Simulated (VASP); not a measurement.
# BaTiO3 (R3m) in VASP: a series of runs, part 2 of 2

VASP 6.6.1. Earlier steps stand in the parts before.

### 3 Single point, PBEsol

This run uses another cell than the first one, of 11.91 Å³/atom.

Contents of INCAR:

```
SYSTEM = BaTiO3
PREC = Accurate
ENCUT = 1340
EDIFF = 1E-6
ISMEAR = 0
SIGMA = 0.01
LREAL = .FALSE.
LASPH = .TRUE.
NELM = 120
ALGO = Normal
ISIF = 2
LWAVE = .FALSE.
LCHARG = .FALSE.
GGA = PS
NBANDS = 28
GGA_COMPAT = .FALSE.
```

Contents of KPOINTS:

```
Automatic mesh
0
G
  6 6 6
  0 0 0
```

Contents of POSCAR:

```
BaTiO3
1.0
    2.7612413727      1.5942034498      2.2547037995
   -2.7612413727      1.5942034498      2.2547037995
    0.0000000000     -3.1884068996      2.2547037995
Ba Ti O
1 1 3
Direct
    0.0029901430      0.0029901430      0.0029901430
    0.5009320934      0.5009320934      0.5009320934
    0.5049268338      0.5049268338      0.0054240960
    0.0054240960      0.5049268338      0.5049268338
    0.5049268338      0.0054240960      0.5049268338
```

Potentials or basis: VASP PAW PBE potentials, release 64 (Ba_sv, Ti_sv, O_h).

The run is started by

```sh
$ cat potpaw_PBE.64/Ba_sv/POTCAR potpaw_PBE.64/Ti_sv/POTCAR potpaw_PBE.64/O_h/POTCAR > POTCAR
$ mpirun -np 1 vasp_std > vasp.out
```

OUTCAR:

```text
SYSTEM = BaTiO3
   PREC = Accurate
   ENCUT = 1340
   EDIFF = 1E-6
   ISMEAR = 0
   LREAL = .FALSE.
   LASPH = .TRUE.
   NELM = 120
   ISIF = 2
   GGA = PS

 ion  position               nearest neighbor table
   1  0.003  0.003  0.003-   3 2.75   4 2.75   5 2.75   4 2.76   5 2.76   5 2.76   4 2.76   3 2.76
                             3 2.76   3 2.77   4 2.77   5 2.77   2 3.37   2 3.38   2 3.38   2 3.38
   2  0.501  0.501  0.501-   3 1.94   4 1.94   5 1.94   3 1.97   4 1.97   5 1.97   1 3.37   1 3.38
                             1 3.38   1 3.38   1 3.39   1 3.39   1 3.39   1 3.40
   3  0.505  0.505  0.005-   2 1.94   2 1.97   1 2.75   1 2.76   1 2.76   1 2.77
   4  0.005  0.505  0.505-   2 1.94   2 1.97   1 2.75   1 2.76   1 2.76   1 2.77
   5  0.505  0.005  0.505-   2 1.94   2 1.97   1 2.75   1 2.76   1 2.76   1 2.77

  LATTYP: Found a trigonal (rhomboedric) cell.
 ALAT       =     3.9050771799
 COS(alpha) =     0.0000472106

  Lattice vectors:

 A1 = (   2.7612413727,   1.5942034498,   2.2547037995)
 A2 = (  -2.7612413727,   1.5942034498,   2.2547037995)
 A3 = (   0.0000000000,  -3.1884068996,   2.2547037995)

Analysis of symmetry for initial positions (statically):
=====================================================================
 Subroutine PRICEL returns:
 Original cell was already a primitive cell.

 Routine SETGRP: Setting up the symmetry group for a
 trigonal (rhombohedral) supercell.

 Subroutine GETGRP returns: Found  6 space group operations
 (whereof  6 operations were pure point group operations)
 out of a pool of 12 trial point group operations.

The static configuration has the point symmetry C_3v.

Analysis of symmetry for dynamics (positions and initial velocities):
=====================================================================
 Subroutine PRICEL returns:
 Original cell was already a primitive cell.

 Routine SETGRP: Setting up the symmetry group for a
 trigonal (rhombohedral) supercell.

[... 131 lines left out ...]
  volume/ion in A,a.u.               =      11.91        80.37
  Fermi-wavevector in a.u.,A,eV,Ry     =   1.433723  2.709343 27.967608  2.055561
  Thomas-Fermi vector in A             =   2.553210
   LORBIT       =      0    0 simple, 1 ext, 2 COOP (PROOUT), +10 PAW based schemes
   GGA     = PS    functional components
   LHFCALC =     F    Hartree Fock is set to
   AEXX    =    0.0000 exact exchange contribution
   IVDW    =     0    specifies the selected vdW correction
   LEPSILON=     F    determine dielectric tensor
   LRPA    =     F    only Hartree local field effects (RPA)
 non-spin polarized calculation
 Gauss-broadening in eV      SIGMA  =   0.01
  energy-cutoff  :     1340.00
  volume of cell :       59.55
 maximum number of plane-waves:      6704
 NGX is ok and might be reduce to    48

 number of electron      39.9999997 magnetization

 Free energy of the ion-electron system (eV)
  ---------------------------------------------------
  ext. energy  EPLUGINS =         0.00000000
  ---------------------------------------------------
  free energy    TOTEN  =       -41.86690730 eV

  energy without entropy =      -41.86690730  energy(sigma->0) =      -41.86690730

 E-fermi :   4.8371     XC(G=0): -11.9158

 val. band max:        4.6640116886   @ k =   0.5000   0.5000   0.5000
 cond. band min:       6.5195074455   @ k =   0.0000   0.0000   0.0000
 fundamental gap:      1.8554957569
 Fermi energy:         4.8370636027

 k-point     1 :       0.0000    0.0000    0.0000
  band No.  band energies     occupation
      1     -51.3775      2.00000
      2     -27.7499      2.00000
      3     -27.7499      2.00000
      4     -27.7495      2.00000
      5     -19.9493      2.00000
      6     -12.3017      2.00000
[... 733 lines left out ...]
     27      13.1784      0.00000
     28      13.6859      0.00000

 [... further k-points ...]

------------------------ aborting loop because EDIFF is reached ----------------------------------------

  FORCE on cell =-STRESS in cart. coord.  units (eV):
  Direction    XX          YY          ZZ          XY          YZ          ZX
  --------------------------------------------------------------------------------------
  -------------------------------------------------------------------------------------
  Total        4.5556973      4.5556973      4.5565459      0.0000000      0.0000000      0.0000000
  in kB      122.5678534    122.5678534    122.5906835      0.0000000      0.0000000      0.0000000
  external PRESSURE =     122.5754634 kB  Pullay stress =       0.0000000 kB

 VOLUME and BASIS-vectors are now :
 -----------------------------------------------------------------------------
  energy-cutoff  :     1340.00
  volume of cell :       59.55
      direct lattice vectors                 reciprocal lattice vectors
     2.761241373  1.594203450  2.254703800     0.181077976  0.104545418  0.147839079
    -2.761241373  1.594203450  2.254703800    -0.181077976  0.104545418  0.147839079
     0.000000000 -3.188406900  2.254703800     0.000000000 -0.209090837  0.147839079

 POSITION                                       TOTAL-FORCE (eV/Angst)
 -----------------------------------------------------------------------------------
      0.00000      0.00000      0.02023         0.000000      0.000000      0.006995
      0.00000      0.00000      3.38836         0.000000      0.000000      0.002017
      0.00000      1.59262      2.28915         0.000000      0.001118     -0.003004
     -1.37925     -0.79631      2.28915        -0.000968     -0.000559     -0.003004
      1.37925     -0.79631      2.28915         0.000968     -0.000559     -0.003004
 -----------------------------------------------------------------------------------
    total drift:                                0.000000      0.000000     -0.000162

  FREE ENERGIE OF THE ION-ELECTRON SYSTEM (eV)
  ---------------------------------------------------
  free  energy   TOTEN  =       -41.8669073028 eV

  energy  without entropy=      -41.8669073028  energy(sigma->0) =      -41.86690730
```

Run time: 3 min. Hardware: 1 thread of AMD EPYC 7R13 (Zen 3), shared host; peak memory 0.44 GiB.

Results:

* Free energy: -41.8669 eV
* Pressure: 12.3 GPa
* Largest force: 0.007 eV/Å
* Band gap on the k mesh: 1.86 eV (least direct gap 1.92 eV)

Forces in eV/Å, atoms in the order of the input:
```
Ba   0.000  0.000  0.007
Ti   0.000  0.000  0.002
O    0.000  0.001 -0.003
O   -0.001 -0.001 -0.003
O    0.001 -0.001 -0.003
```

Caveat: the cell stands under pressure; the PAW data sets were made with another functional, which shifts forces and pressure a little; spin-orbit coupling is left out, which moves the levels of the heavy elements.
